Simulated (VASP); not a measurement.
# LiTaO3 (R3c) in VASP: further runs

Runs on LiTaO3. Level: LDA. Tasks: single point.

All numbers are computed with VASP 6.6.1; they aren't measurements. Logs are shortened: lines on timing, memory, paths and dates and some standing lists are left out, and cuts for length are marked.

## (1) The cell of the first run

The structure is trigonal, space group R3c (No. 161). Conventional cell: a = 5.139 Å, b = 5.139 Å, c = 13.765 Å, α = 90.00°, β = 90.00°, γ = 120.00°. Li (site symmetry 3) has 6 O at 1.97 to 2.51 Å within 2.6 Å. Within 2.6 Å of Ta (site symmetry 3) lie 6 O at 1.94 to 2.02 Å. O (site symmetry 1) has 2 Ta at 1.94 to 2.02 Å and 2 Li at 1.97 to 2.51 Å within 2.6 Å.

## (2) Single point, LDA (atoms moved along the polar distortion)

The input, INCAR:

```
PREC = Accurate
ENCUT = 750
EDIFF = 1E-6
ISMEAR = 0
SIGMA = 0.01
LREAL = F
LASPH = T
NELM = 120
ALGO = Normal
ISIF = 2
LWAVE = F
LCHARG = F
NBANDS = 43
GGA_COMPAT = F
```

The input, KPOINTS:

```
regular mesh
0
Gamma
  6 6 6
```

The input, POSCAR:

```
LiTaO3
1.0
    2.5694762746      1.4834878171      4.5882932872
   -2.5694762746      1.4834878171      4.5882932872
    0.0000000000     -2.9669756393      4.5882932856
Li Ta O
2 2 6
Direct
    0.7327716577      0.7327716577      0.7327716577
    0.2327716577      0.2327716577      0.2327716577
    1.0010130653      1.0010130653      1.0010130653
    0.5010130653      0.5010130653      0.5010130653
    0.2641377909      0.6324945889      0.8784828972
    0.6324945889      0.8784828972      0.2641377909
    0.8784828972      0.2641377909      0.6324945889
    0.3784828972      0.1324945889      0.7641377909
    0.7641377909      0.3784828972      0.1324945889
    0.1324945889      0.7641377909      0.3784828972
```

Potentials or basis: VASP PAW LDA potentials, release 64 (Li_sv, Ta_pv, O).

Command:

```console
$ cat potpaw_LDA.64/Li_sv/POTCAR potpaw_LDA.64/Ta_pv/POTCAR potpaw_LDA.64/O/POTCAR > POTCAR
$ mpirun -np 1 vasp_std > vasp.out
```

OUTCAR:

```text
PREC = Accurate
   ENCUT = 750
   EDIFF = 1E-6
   ISMEAR = 0
   LREAL = F
   LASPH = T
   NELM = 120
   ISIF = 2

 ion  position               nearest neighbor table
   1  0.733  0.733  0.733-  10 1.97   9 1.97   8 1.97   3 3.10   3 3.10   3 3.10
   2  0.233  0.233  0.233-   5 1.97   7 1.97   6 1.97   4 3.10   4 3.10   4 3.10
   3  0.001  0.001  0.001-   6 1.94   7 1.94   5 1.94   8 2.02  10 2.02   9 2.02   1 3.10   1 3.10
                             1 3.10
   4  0.501  0.501  0.501-   8 1.94   9 1.94  10 1.94   6 2.02   5 2.02   7 2.02   2 3.10   2 3.10
                             2 3.10
   5  0.264  0.632  0.878-   3 1.94   2 1.97   4 2.02
   6  0.632  0.878  0.264-   3 1.94   2 1.97   4 2.02
   7  0.878  0.264  0.632-   3 1.94   2 1.97   4 2.02
   8  0.378  0.132  0.764-   4 1.94   1 1.97   3 2.02
   9  0.764  0.378  0.132-   4 1.94   1 1.97   3 2.02
  10  0.132  0.764  0.378-   4 1.94   1 1.97   3 2.02

  LATTYP: Found a trigonal (rhomboedric) cell.
 ALAT       =     5.4640076609
 COS(alpha) =     0.5577206930

  Lattice vectors:

 A1 = (   2.5694762746,   1.4834878171,   4.5882932872)
 A2 = (  -2.5694762746,   1.4834878171,   4.5882932872)
 A3 = (   0.0000000000,  -2.9669756393,   4.5882932856)

Analysis of symmetry for initial positions (statically):
=====================================================================
 Subroutine PRICEL returns:
 Original cell was already a primitive cell.

 Routine SETGRP: Setting up the symmetry group for a
 trigonal (rhombohedral) supercell.

 Subroutine GETGRP returns: Found  6 space group operations
 (whereof  3 operations were pure point group operations)
 out of a pool of 12 trial point group operations.

The static configuration has the point symmetry C_3 .
 The point group associated with its full space group is C_3v.

Analysis of symmetry for dynamics (positions and initial velocities):
=====================================================================
 Subroutine PRICEL returns:
 Original cell was already a primitive cell.

 Routine SETGRP: Setting up the symmetry group for a
 trigonal (rhombohedral) supercell.

 Subroutine GETGRP returns: Found  6 space group operations
 (whereof  3 operations were pure point group operations)
[... 118 lines left out ...]
   NELM   =    120;   NELMIN=  2; NELMDL= -5     # of ELM steps
   EDIFF  = 0.1E-05   stopping-criterion for ELM
   LREAL  =      F    real-space projection
   EDIFFG = 0.1E-04   stopping-criterion for IOM
   NSW    =      0    number of steps for IOM
   IBRION =     -1    ionic relax: 0-MD 1-quasi-New 2-CG
   NFREE  =      0    steps in history (QN), initial steepest desc. (CG)
   ISIF   =      2    stress and relaxation
   ISYM   =      2    0-nonsym 1-usesym 2-fastsym
   POTIM  = 0.5000    time-step for ionic-motion
   TEBEG  =    0.0;   TEEND  =   0.0 temperature during run
   PSTRESS=    0.0 pullay stress
   NELECT =      64.0000    total number of electrons
   NUPDOWN=      -1.0000    fix difference up-down
   EMIN   =  10.00;   EMAX   =-10.00  energy-range for DOS
   EFERMI =   0.00;   METHOD = LEGACY
   ISMEAR =     0;   SIGMA  =   0.01  broadening in eV -4-tet -1-fermi 0-gaus
   EFERMI_NEDOS =   21; number of points for ismear=-14 and -15
   IALGO  =     38    algorithm
   IMIX   =      4    mixing-type and parameters
     AMIX     =   0.40;   BMIX     =  1.00
     AMIX_MAG =   1.60;   BMIX_MAG =  1.00
  volume/ion in A,a.u.               =      10.49        70.82
  Fermi-wavevector in a.u.,A,eV,Ry     =   1.388325  2.623554 26.224500  1.927446
  Thomas-Fermi vector in A             =   2.512462
   LORBIT       =      0    0 simple, 1 ext, 2 COOP (PROOUT), +10 PAW based schemes
   GGA     = CA    functional components
   LHFCALC =     F    Hartree Fock is set to
   AEXX    =    0.0000 exact exchange contribution
   IVDW    =     0    specifies the selected vdW correction
   LEPSILON=     F    determine dielectric tensor
   LRPA    =     F    only Hartree local field effects (RPA)
 non-spin polarized calculation
 Gauss-broadening in eV      SIGMA  =   0.01
  energy-cutoff  :      750.00
  volume of cell :      104.94
 maximum number of plane-waves:      4923
 NGX is ok and might be reduce to    50
   NGX = 25   NGY = 25   NGZ = 25

 number of electron      64.0000004 magnetization

 Free energy of the ion-electron system (eV)
  ---------------------------------------------------
  ext. energy  EPLUGINS =         0.00000000
  ---------------------------------------------------
  free energy    TOTEN  =       -91.87089183 eV

  energy without entropy =      -91.87089183  energy(sigma->0) =      -91.87089183

 E-fermi :   1.7067     XC(G=0): -11.4173

 val. band max:        1.6461901484   @ k =  -0.1667   0.1667   0.0000
 cond. band min:       5.0238939650   @ k =   0.0000   0.0000   0.0000
 fundamental gap:      3.3777038166
 Fermi energy:         1.7067098665

 k-point     1 :       0.0000    0.0000    0.0000
  band No.  band energies     occupation
      1     -39.9000      2.00000
      2     -39.8970      2.00000
      3     -31.8634      2.00000
      4     -31.8634      2.00000
      5     -31.8361      2.00000
      6     -31.7436      2.00000
[... 1093 lines left out ...]
     42      11.6958      0.00000
     43      12.1133      0.00000

 [... further k-points ...]
[... 5 lines left out ...]
  --------------------------------------------------------------------------------------
  -------------------------------------------------------------------------------------
  Total       -2.0654323     -2.0654323     -2.8176779      0.0000000      0.0000000     -0.0000000
  in kB      -31.5348319    -31.5348319    -43.0200494      0.0000000      0.0000000     -0.0000000
  external PRESSURE =     -35.3632377 kB  Pullay stress =       0.0000000 kB

 VOLUME and BASIS-vectors are now :
 -----------------------------------------------------------------------------
  energy-cutoff  :      750.00
  volume of cell :      104.94
      direct lattice vectors                 reciprocal lattice vectors
     2.569476275  1.483487817  4.588293287     0.194592184  0.112347850  0.072648654
    -2.569476275  1.483487817  4.588293287    -0.194592184  0.112347850  0.072648654
     0.000000000 -2.966975639  4.588293286     0.000000000 -0.224695700  0.072648654

 POSITION                                       TOTAL-FORCE (eV/Angst)
 -----------------------------------------------------------------------------------
      0.00000     -0.00000     10.08651        -0.000000      0.000000     -0.142057
      0.00000     -0.00000      3.20407        -0.000000      0.000000     -0.142057
      0.00000     -0.00000      0.01394        -0.000000      0.000000     -0.062916
      0.00000     -0.00000      6.89638        -0.000000      0.000000     -0.062916
     -0.94648     -1.27629      8.14475        -0.010021      0.004303      0.068324
     -0.63206      1.45783      8.14475         0.008737      0.006527      0.068324
      1.57855     -0.18153      8.14475         0.001284     -0.010830      0.068324
      0.63206     -1.50915      5.85060        -0.008737      0.006527      0.068324
      0.99093      1.30196      5.85060        -0.001284     -0.010830      0.068324
     -1.62299      0.20719      5.85060         0.010021      0.004303      0.068324
 -----------------------------------------------------------------------------------
    total drift:                                0.000000      0.000000      0.000329

  FREE ENERGIE OF THE ION-ELECTRON SYSTEM (eV)
  ---------------------------------------------------
  free  energy   TOTEN  =       -91.8708918272 eV

  energy  without entropy=      -91.8708918272  energy(sigma->0) =      -91.87089183
```

OSZICAR:

```text
N       E                     dE             d eps       ncg     rms          rms(c)
DAV:   1     0.670287140533E+03    0.67029E+03   -0.41933E+04  2752   0.203E+03
DAV:   2    -0.503533246596E+02   -0.72064E+03   -0.68606E+03  3337   0.508E+02
DAV:   3    -0.104688770752E+03   -0.54335E+02   -0.53919E+02  3565   0.132E+02
DAV:   4    -0.108359143639E+03   -0.36704E+01   -0.36574E+01  5040   0.225E+01
DAV:   5    -0.108491601569E+03   -0.13246E+00   -0.13242E+00  3376   0.384E+00    0.497E+01
DAV:   6    -0.924094754626E+02    0.16082E+02   -0.67830E+01  3213   0.464E+01    0.185E+01
DAV:   7    -0.920651842605E+02    0.34429E+00   -0.41572E+00  3360   0.104E+01    0.123E+01
DAV:   8    -0.919009074403E+02    0.16428E+00   -0.80058E-01  3394   0.579E+00    0.313E+00
DAV:   9    -0.918737160102E+02    0.27191E-01   -0.72084E-02  3301   0.172E+00    0.454E-01
DAV:  10    -0.918711178910E+02    0.25981E-02   -0.29310E-02  3813   0.906E-01    0.180E-01
DAV:  11    -0.918708967605E+02    0.22113E-03   -0.32162E-03  3296   0.284E-01    0.591E-02
DAV:  12    -0.918708989515E+02   -0.21911E-05   -0.18006E-04  4365   0.841E-02    0.234E-02
DAV:  13    -0.918708920835E+02    0.68681E-05   -0.56760E-05  3352   0.415E-02    0.643E-03
DAV:  14    -0.918708918272E+02    0.25627E-06   -0.29505E-06  2941   0.112E-02
   1 F= -.91870892E+02 E0= -.91870892E+02  d E =-.194310E-19
```

stdout:

```text
POSCAR found type information on POSCAR LiTaO
 POSCAR found :  3 types and      10 ions
 scaLAPACK will be used
 LDA part: xc-table for (Slater(with rela. corr.)+CA(PZ))
 , standard interpolation
 POSCAR, INCAR and KPOINTS ok, starting setup
 FFT: planning ... GRIDC
 FFT: planning ... GRID_SOFT
 FFT: planning ... GRID
 WAVECAR not read
 entering main loop
```

Run time: 8.2 min. Hardware: 1 thread of AMD EPYC 9755, shared host; peak memory 0.36 GiB.

What came out:

```
Free energy            : -91.8709 eV
Pressure               : -3.5 GPa
Largest force          : 0.142 eV/Å
Band gap on the k mesh : 3.38 eV (least direct gap 3.46 eV)
```

Forces in eV/Å, atoms in the order of the input:
```
Li   0.000  0.000 -0.142
Li   0.000  0.000 -0.142
Ta   0.000  0.000 -0.063
Ta   0.000  0.000 -0.063
O   -0.010  0.004  0.068
O    0.009  0.007  0.068
O    0.001 -0.011  0.068
O   -0.009  0.007  0.068
O   -0.001 -0.011  0.068
O    0.010  0.004  0.068
```

Stress tensor (GPa, compression positive):
```
-3.15  0.00  0.00
 0.00 -3.15  0.00
 0.00  0.00 -4.30
```

Caveat: the cell differs from its parent crystal (atoms moved along the polar distortion); the cell stands under tension; spin-orbit coupling is left out, which moves the levels of the heavy elements. A k mesh can miss the band edges.

## (3) Single point, LDA (atoms moved along the polar distortion)

The input, INCAR:

```
SYSTEM = LiTaO3
  PREC = Accurate
  ENCUT = 750
  EDIFF = 1E-6
  ISMEAR = 0
  SIGMA = 0.01
  LREAL = .False.
  LASPH = .True.
  NELM = 120
  ALGO = Normal
  ISIF = 2
  LWAVE = .False.
  LCHARG = .False.
  GGA = CA
  NBANDS = 43
  GGA_COMPAT = .False.
```

The input, KPOINTS:

```
regular mesh
0
Gamma
  6 6 6
  0 0 0
```

The input, POSCAR:

```
LiTaO3
1.0
    2.5694762746      1.4834878171      4.5882932872
   -2.5694762746      1.4834878171      4.5882932872
    0.0000000000     -2.9669756393      4.5882932856
Li Ta O
2 2 6
Direct
    0.7379557511      0.7379557511      0.7379557511
    0.2379557511      0.2379557511      0.2379557511
    1.0012222293      1.0012222293      1.0012222293
    0.5012222293      0.5012222293      0.5012222293
    0.2607674843      0.6316956101      0.8772589252
    0.6316956101      0.8772589252      0.2607674843
    0.8772589252      0.2607674843      0.6316956101
    0.3772589252      0.1316956101      0.7607674843
    0.7607674843      0.3772589252      0.1316956101
    0.1316956101      0.7607674843      0.3772589252
```

Potentials or basis: VASP PAW LDA potentials, release 64 (Li_sv, Ta_pv, O).

Command:

```console
$ cat potpaw_LDA.64/Li_sv/POTCAR potpaw_LDA.64/Ta_pv/POTCAR potpaw_LDA.64/O/POTCAR > POTCAR
$ mpirun -np 1 vasp_std > vasp.out
```

Run time: 9.1 min. Hardware: 1 thread of AMD EPYC 9755, shared host; peak memory 0.36 GiB.

Results (log left out):

| Quantity | Value |
| --- | --- |
| Free energy | -91.8413 eV |
| Pressure | -3.3 GPa |
| Largest force | 0.127 eV/Å |
| Band gap on the k mesh | 3.30 eV (least direct gap 3.40 eV) |

Forces in eV/Å, atoms in the order of the input:
```
Li   0.000  0.000 -0.127
Li   0.000  0.000 -0.127
Ta   0.000  0.000 -0.066
Ta   0.000  0.000 -0.066
O   -0.010  0.002  0.064
O    0.007  0.008  0.064
O    0.004 -0.010  0.064
O   -0.007  0.008  0.064
O   -0.004 -0.010  0.064
O    0.010  0.002  0.064
```

Stress tensor (GPa, compression positive):
```
-2.75  0.00  0.00
 0.00 -2.75  0.00
 0.00  0.00 -4.26
```

Levels at points of the mesh, in eV from the valence-band top:
| k point | band 29 | band 30 | band 31 | band 32 | band 33 | band 34 | band 35 | band 36 |
| --- | --- | --- | --- | --- | --- | --- | --- | --- |
| (0.00, 0.00, 0.00) | -0.30 | -0.11 | -0.11 | -0.09 | 3.31 | 3.31 | 3.54 | 5.69 |
| (0.50, 0.00, 0.00) | -0.32 | -0.32 | -0.24 | -0.24 | 4.75 | 4.75 | 5.05 | 5.05 |
| (0.50, 0.50, 0.00) | -1.02 | -0.41 | -0.37 | -0.34 | 3.30 | 4.27 | 4.77 | 5.08 |
| (0.50, 0.50, 0.50) | -0.29 | -0.29 | -0.29 | -0.29 | 5.03 | 5.03 | 5.32 | 5.32 |

Caveat: the cell differs from its parent crystal (atoms moved along the polar distortion); the cell stands under tension; spin-orbit coupling is left out, which moves the levels of the heavy elements.

[end of part 1 of 2]
